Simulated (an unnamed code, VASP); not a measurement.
One calculation of TiBMoC2, two programs

```
Ti B Mo C
1.0
     3.78873    0.00000    0.00000
    -1.89436    3.28114    0.00000
     0.00000    0.00000    6.44984
Ti B Mo C
1 1 1 2
Direct
  0.66667 0.33333 0.36666
  0.33333 0.66667 0.02623
  0.00000 0.00000 0.60332
  0.00000 0.00000 0.26691
  0.66667 0.33333 0.73688
```

Change from the starting cell: species swapped into the SrLiAlSb2 type (P3m1, No. 156).

Alike in both runs: task relaxation of cell and atoms; functional PBE; k mesh 6 × 6 × 4; occupations gaussian, width 0.1 eV; no spin polarisation.

|  | VASP | unnamed code |
| --- | --- | --- |
| version | VASP 6.6.1 | unnamed code |
| potentials or method | VASP PAW PBE potentials, release 64 (Ti_sv, B, Mo_sv, C), cutoff 600 eV | scalar-relativistic, plane waves, PAW |
| valence electrons in the cell | 37 | 37 |

```csv
,VASP,unnamed code,unnamed code less VASP
"gap on the k mesh at the Fermi level, each at its own relaxed structure (eV)",none,none,-
relaxed volume (Å³/atom),10.50,10.25,-0.243
relaxed cell length with the largest relative difference (Å),4.304,6.678,+2.3740
```

A gap of «none» marks a metal or a gap that the smearing closes. One of these differences is far larger than is usual between the two programs; its cause wasn't traced.

Noted on VASP's run: the volume moved by over 15 %.

Run times:

|  | VASP | unnamed code |
| --- | --- | --- |
| wall time | not given | 130 s |
| run on | 1 core | 1 thread |
| processor | Intel Xeon Platinum 8259CL (Skylake/Cascade Lake) | Arm Neoverse V2 |
| launch command | `mpirun -np 1 vasp_std > vasp.out` | `dft run input.yaml --threads 1 --pin off --max-ram 2560MiB --backend cpu --events-out ev --progress --plain --runs-dir out` |

Each run was timed once on a host shared with other jobs, which can slow it. The unnamed code's time covers its whole relaxation, of 24 steps. The unnamed code was a development build.
